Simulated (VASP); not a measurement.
A run of VASP 6.6.1:

File INCAR:

```
SYSTEM = SnSe2
ALGO = Normal
DIPOL = 0.5 0.5 0.500
EDIFF = 1E-6
ENCUT = 400
GGA = PE
GGA_COMPAT = .False.
IDIPOL = 3
ISIF = 2
ISMEAR = 0
IVDW = 12
LASPH = .True.
LCHARG = .False.
LDIPOL = .True.
LREAL = .False.
LWAVE = .False.
NBANDS = 20
NELM = 120
NELMDL = -8
PREC = Accurate
SIGMA = 0.02
```

Contents of KPOINTS:

```
k-points
0
Gamma
  9 9 1
  0 0 0
```

Contents of POSCAR:

```
SnSe2
1.0
    3.9780000000      0.0000000000      0.0000000000
   -1.9890000000      3.4450490562      0.0000000000
    0.0000000000      0.0000000000     32.3737046298
Se Sn
2 1
Direct
    0.6666666667      0.3333333333      0.4531409822
    0.3333333333      0.6666666667      0.5468590178
    0.0000000000      0.0000000000      0.5000000000
```

Potentials or basis: VASP PAW PBE potentials, release 64 (Se, Sn_d).

Run with:

```sh
$ cat potpaw_PBE.64/Se/POTCAR potpaw_PBE.64/Sn_d/POTCAR > POTCAR
$ mpirun -np 1 vasp_std > vasp.out
```

Hardware: 1 thread of Intel(R) Xeon(R) Processor (Emerald Rapids), on a shared host.

Question: How long does it take, and how much memory?

Answer: It took 120 s on 1 thread of Intel(R) Xeon(R) Processor (Emerald Rapids) (shared host), peak memory 0.43 GiB. Counts: scf iterations 22, k points 12.
